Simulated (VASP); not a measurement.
# InSe (l.a) in VASP: single point with LDA

Aim: the single point of InSe (l.a) with LDA.

All numbers are computed with VASP 6.6.1; they aren't measurements. Logs are shortened: lines on timing, memory, paths and dates and some standing lists are left out, and cuts for length are marked.

### Step 1. The cell of the first run

The cell holds a slab with vacuum, 4 atoms: a = 3.966 Å, b = 3.966 Å, c = 30.110 Å, α = 90.00°, β = 90.00°, γ = 120.00°.

### Step 2. Single point, LDA

INCAR reads:

```
SYSTEM = InSe
PREC     = Accurate       ! precision mode
ENCUT    = 400            ! plane-wave cutoff, eV
EDIFF    = 1E-6           ! SCF threshold, eV
ISMEAR   = 0              ! smearing method
SIGMA    = 0.04           ! smearing width, eV
LREAL    = .FALSE.        ! projectors in reciprocal space
LASPH    = .TRUE.         ! aspherical terms in the spheres
NELM     = 120            ! most SCF steps
ALGO     = Normal         ! electronic algorithm
ISIF     = 2              ! what is computed and relaxed
LWAVE    = .FALSE.        ! write WAVECAR
LCHARG   = .FALSE.        ! write CHGCAR
LDIPOL   = .TRUE.       
IDIPOL   = 3            
DIPOL    = 0.5 0.5 0.342
GGA      = CA             ! functional
NBANDS   = 27             ! bands
GGA_COMPAT= .FALSE.      
NELMDL   = -8
```

KPOINTS reads:

```
Automatic mesh
0
G
  12 12 1
  0 0 0
```

POSCAR reads:

```
InSe
1.0
    3.9658943114      0.0000000000      0.0000000000
   -1.9829471557      3.4345652224      0.0000000000
    0.0000000000      0.0000000000     30.1100000000
Se In
2 2
Direct
    0.6666666667      0.3333333333      0.2539232488
    0.6666666667      0.3333333333      0.4292646358
    0.3333333333      0.6666666667      0.2960175797
    0.3333333333      0.6666666667      0.3870206534
```

Potentials or basis: VASP PAW LDA potentials, release 64 (Se, In_d).

Launch:

```sh
$ cat potpaw_LDA.64/Se/POTCAR potpaw_LDA.64/In_d/POTCAR > POTCAR
$ mpirun -np 1 vasp_std > vasp.out
```

OUTCAR:

```text
SYSTEM = InSe
   PREC = Accurate
   ENCUT = 400
   EDIFF = 1E-6
   ISMEAR = 0
   LREAL = .FALSE.
   LASPH = .TRUE.
   NELM = 120
   ISIF = 2
   GGA = CA
   NELMDL = -8

 ion  position               nearest neighbor table
   1  0.667  0.333  0.254-   3 2.62   3 2.62   3 2.62
   2  0.667  0.333  0.429-   4 2.62   4 2.62   4 2.62
   3  0.333  0.667  0.296-   1 2.62   1 2.62   1 2.62   4 2.74
   4  0.333  0.667  0.387-   2 2.62   2 2.62   2 2.62   3 2.74

  LATTYP: Found a hexagonal cell.
 ALAT       =     3.9658943114
 C/A-ratio  =     7.5922345972

  Lattice vectors:

 A1 = (   3.9658943114,   0.0000000000,   0.0000000000)
 A2 = (  -1.9829471557,   3.4345652224,   0.0000000000)
 A3 = (   0.0000000000,   0.0000000000,  30.1100000000)

Analysis of symmetry for initial positions (statically):
=====================================================================
 Subroutine PRICEL returns:
 Original cell was already a primitive cell.

 Routine SETGRP: Setting up the symmetry group for a
 hexagonal supercell.

 Subroutine GETGRP returns: Found  6 space group operations
 (whereof  6 operations were pure point group operations)
 out of a pool of 24 trial point group operations.

The static configuration has the point symmetry C_3v.

Analysis of symmetry for dynamics (positions and initial velocities):
=====================================================================
 Subroutine PRICEL returns:
 Original cell was already a primitive cell.

 Routine SETGRP: Setting up the symmetry group for a
 hexagonal supercell.

 Subroutine GETGRP returns: Found  6 space group operations
 (whereof  6 operations were pure point group operations)
 out of a pool of 24 trial point group operations.

The dynamic configuration has the point symmetry C_3v.

 Subroutine INISYM returns: Found  6 space group operations
 (whereof  6 operations are pure point group operations),
 and found     1 'primitive' translations

----------------------------------------------------------------------------------------

                                     Primitive cell

  volume of cell :     410.1320

  direct lattice vectors                    reciprocal lattice vectors
     3.965894311  0.000000000  0.000000000     0.252149937  0.145578834  0.000000000
    -1.982947156  3.434565222  0.000000000     0.000000000  0.291157668  0.000000000
     0.000000000  0.000000000 30.110000000     0.000000000  0.000000000  0.033211558

  length of vectors
     3.965894311  3.965894311 30.110000000     0.291157668  0.291157668  0.033211558

  position of ions in fractional coordinates (direct lattice)
     0.666666667  0.333333333  0.253923249
     0.666666667  0.333333333  0.429264636
     0.333333333  0.666666667  0.296017580
     0.333333333  0.666666667  0.387020653

  ion indices of the primitive-cell ions
   primitive index   ion index
                 1           1
                 2           2
                 3           3
                 4           4

----------------------------------------------------------------------------------------

 KPOINTS: Automatic mesh

Automatic generation of k-mesh.
 Grid dimensions read from file:
 generate k-points for:   12   12    1

 Generating k-lattice:

  Cartesian coordinates                     Fractional coordinates (reciprocal lattice)
     0.021012495  0.012131569  0.000000000     0.083333333  0.000000000  0.000000000
     0.000000000  0.024263139  0.000000000     0.000000000  0.083333333  0.000000000
     0.000000000  0.000000000  0.033211558     0.000000000  0.000000000  1.000000000

  Length of vectors
     0.024263139  0.024263139  0.033211558

  Shift w.r.t. Gamma in fractional coordinates (k-lattice)
     0.000000000  0.000000000  0.000000000

 Subroutine IBZKPT returns following result:
 ===========================================

 Found     19 irreducible k-points:

 Following reciprocal coordinates:
            Coordinates               Weight
  0.000000  0.000000  0.000000      1.000000
  0.083333  0.000000  0.000000      6.000000
  0.166667  0.000000  0.000000      6.000000
  0.250000  0.000000  0.000000      6.000000
  0.333333  0.000000  0.000000      6.000000
  0.416667  0.000000  0.000000      6.000000
[... 11 lines left out ...]
  0.333333  0.250000  0.000000     12.000000
  0.333333  0.333333  0.000000      2.000000
   k-points           NKPTS =     19   k-points in BZ     NKDIM =     19   number of bands    NBANDS=     27
   number of dos      NEDOS =    301   number of ions     NIONS =      4
   total plane-waves  NPLWV = 153664
   dimension x,y,z NGX =    28 NGY =   28 NGZ =  196
   dimension x,y,z NGXF=    56 NGYF=   56 NGZF=  392
   ions per type =               2   2
   NGX,Y,Z   is equivalent  to a cutoff of  11.74, 11.74, 10.82 a.u.
   NGXF,Y,Z  is equivalent  to a cutoff of  23.47, 23.47, 21.64 a.u.
 SYSTEM =  InSe
   PREC   = accura    normal or accurate (medium, high low for compatibility)
   ISTART =      0    job   : 0-new  1-cont  2-samecut
   ICHARG =      2    charge: 1-file 2-atom 10-const
   ISPIN  =      1    spin polarized calculation?
   LNONCOLLINEAR =      F non collinear calculations
   LSORBIT =      F    spin-orbit coupling
   LASPH  =      T    aspherical Exc in radial PAW
   ENCUT  =  400.0 eV  29.40 Ry    5.42 a.u.   6.47  6.47 49.10*2*pi/ulx,y,z
   NELM   =    120;   NELMIN=  2; NELMDL= -8     # of ELM steps
   EDIFF  = 0.1E-05   stopping-criterion for ELM
   LREAL  =      F    real-space projection
   EDIFFG = 0.1E-04   stopping-criterion for IOM
   NSW    =      0    number of steps for IOM
   IBRION =     -1    ionic relax: 0-MD 1-quasi-New 2-CG
   NFREE  =      0    steps in history (QN), initial steepest desc. (CG)
   ISIF   =      2    stress and relaxation
   ISYM   =      2    0-nonsym 1-usesym 2-fastsym
   POTIM  = 0.5000    time-step for ionic-motion
   TEBEG  =    0.0;   TEEND  =   0.0 temperature during run
   PSTRESS=    0.0 pullay stress
   NELECT =      38.0000    total number of electrons
   NUPDOWN=      -1.0000    fix difference up-down
   EMIN   =  10.00;   EMAX   =-10.00  energy-range for DOS
   EFERMI =   0.00;   METHOD = LEGACY
   ISMEAR =     0;   SIGMA  =   0.04  broadening in eV -4-tet -1-fermi 0-gaus
   EFERMI_NEDOS =   21; number of points for ismear=-14 and -15
   IALGO  =     38    algorithm
   IMIX   =      4    mixing-type and parameters
     AMIX     =   0.40;   BMIX     =  1.00
     AMIX_MAG =   1.60;   BMIX_MAG =  1.00
  volume/ion in A,a.u.               =     102.53       691.93
  Fermi-wavevector in a.u.,A,eV,Ry     =   0.740789  1.399889  7.466456  0.548769
  Thomas-Fermi vector in A             =   1.835276
   LORBIT       =      0    0 simple, 1 ext, 2 COOP (PROOUT), +10 PAW based schemes
   GGA     = CA    functional components
   LHFCALC =     F    Hartree Fock is set to
   AEXX    =    0.0000 exact exchange contribution
   IVDW    =     0    specifies the selected vdW correction
   LEPSILON=     F    determine dielectric tensor
   LRPA    =     F    only Hartree local field effects (RPA)
 non-spin polarized calculation
 Gauss-broadening in eV      SIGMA  =   0.04
  energy-cutoff  :      400.00
  volume of cell :      410.13
 maximum number of plane-waves:      7539
 NGX is ok and might be reduce to    28
   NGX = 13   NGY = 13   NGZ = 99

 number of electron      38.0000008 magnetization

 dipolmoment           0.000000      0.000000      0.000742 electrons x Angstroem

 Free energy of the ion-electron system (eV)
  ---------------------------------------------------
  ext. energy  EPLUGINS =         0.00000000
  ---------------------------------------------------
  free energy    TOTEN  =       -16.53074561 eV

  energy without entropy =      -16.53074561  energy(sigma->0) =      -16.53074561

 E-fermi :  -3.2769     XC(G=0):  -2.9355

 val. band max:       -3.5191756472   @ k =   0.0833   0.0833   0.0000
 cond. band min:      -1.8958402675   @ k =   0.0000   0.0000   0.0000
 fundamental gap:      1.6233353797
 Fermi energy:        -3.2769354286

 k-point     1 :       0.0000    0.0000    0.0000
  band No.  band energies     occupation
      1     -17.5666      2.00000
      2     -17.3467      2.00000
      3     -17.3467      2.00000
      4     -17.2459      2.00000
      5     -17.2459      2.00000
      6     -17.2353      2.00000
[... 19 lines left out ...]
     26       2.7694      0.00000
     27       2.8772      0.00000

 k-point     2 :       0.0833    0.0000    0.0000
  band No.  band energies     occupation
      1     -17.5666      2.00000
      2     -17.3790      2.00000
      3     -17.3455      2.00000
      4     -17.2872      2.00000
      5     -17.2405      2.00000
      6     -17.2387      2.00000
[... 19 lines left out ...]
     26       2.6056      0.00000
     27       2.8569      0.00000

 k-point     3 :       0.1667    0.0000    0.0000
  band No.  band energies     occupation
      1     -17.5723      2.00000
      2     -17.4458      2.00000
      3     -17.3752      2.00000
      4     -17.3435      2.00000
      5     -17.2454      2.00000
      6     -17.2257      2.00000
[... 19 lines left out ...]
     26       2.6327      0.00000
     27       3.1044      0.00000

 k-point     4 :       0.2500    0.0000    0.0000
  band No.  band energies     occupation
      1     -17.6045      2.00000
      2     -17.4902      2.00000
      3     -17.4641      2.00000
      4     -17.3428      2.00000
      5     -17.2541      2.00000
      6     -17.2051      2.00000
[... 19 lines left out ...]
     26       2.8504      0.00000
     27       3.5199      0.00000
[... 366 lines left out ...]
      4     -17.3629      2.00000
      5     -17.2483      2.00000
      6     -17.1856      2.00000
[... 19 lines left out ...]
     26       3.9428      0.00000
     27       4.1645      0.00000

 k-point    18 :       0.3333    0.2500    0.0000
  band No.  band energies     occupation
      1     -17.7081      2.00000
      2     -17.6000      2.00000
      3     -17.4954      2.00000
      4     -17.3685      2.00000
      5     -17.2441      2.00000
      6     -17.1858      2.00000
[... 19 lines left out ...]
     26       4.2918      0.00000
     27       4.3146      0.00000

 k-point    19 :       0.3333    0.3333    0.0000
  band No.  band energies     occupation
      1     -17.7109      2.00000
      2     -17.6047      2.00000
      3     -17.4947      2.00000
      4     -17.3726      2.00000
      5     -17.2375      2.00000
      6     -17.1913      2.00000
[... 19 lines left out ...]
     26       4.1326      0.00000
     27       4.4763      0.00000

------------------------ aborting loop because EDIFF is reached ----------------------------------------

 vacuum level on the upper side and lower side of the slab       (xc-potential included)        -0.002        -0.012

  FORCE on cell =-STRESS in cart. coord.  units (eV):
  Direction    XX          YY          ZZ          XY          YZ          ZX
  --------------------------------------------------------------------------------------
  -------------------------------------------------------------------------------------
  Total       -0.1903235     -0.1903235      0.0062075      0.0000000      0.0000000      0.0000000
  in kB       -0.7434974     -0.7434974      0.0242497      0.0000000      0.0000000      0.0000000
  external PRESSURE =      -0.4875817 kB  Pullay stress =       0.0000000 kB

 VOLUME and BASIS-vectors are now :
 -----------------------------------------------------------------------------
  energy-cutoff  :      400.00
  volume of cell :      410.13
      direct lattice vectors                 reciprocal lattice vectors
     3.965894311  0.000000000  0.000000000     0.252149937  0.145578834  0.000000000
    -1.982947156  3.434565222  0.000000000     0.000000000  0.291157668  0.000000000
     0.000000000  0.000000000 30.110000000     0.000000000  0.000000000  0.033211558

 POSITION                                       TOTAL-FORCE (eV/Angst)
 -----------------------------------------------------------------------------------
      1.98295      1.14486      7.64563         0.000000     -0.000000     -0.030463
      1.98295      1.14486     12.92516        -0.000000      0.000000     -0.001232
     -0.00000      2.28971      8.91309         0.000000      0.000000      0.023915
     -0.00000      2.28971     11.65319        -0.000000     -0.000000      0.007779
 -----------------------------------------------------------------------------------
    total drift:                               -0.000001      0.000001      0.000023

  FREE ENERGIE OF THE ION-ELECTRON SYSTEM (eV)
  ---------------------------------------------------
  free  energy   TOTEN  =       -16.5307456103 eV

  energy  without entropy=      -16.5307456103  energy(sigma->0) =      -16.53074561

 vacuum level on the upper side and lower side of the slab         2.656         2.646
```

It took 9.9 min on 1 thread of AMD EPYC 7R13, shared host; peak memory 0.34 GiB.

What came out:

- Free energy: -16.5307 eV
- Largest force: 0.030 eV/Å
- Band gap on the k mesh: 1.62 eV, indirect (least direct gap 1.72 eV)

Forces in eV/Å, atoms in the order of the input:
```
Se   0.000  0.000 -0.030
Se   0.000  0.000 -0.001
In   0.000  0.000  0.024
In   0.000  0.000  0.008
```

Caveat: spin-orbit coupling is left out, which moves the levels of the heavy elements.
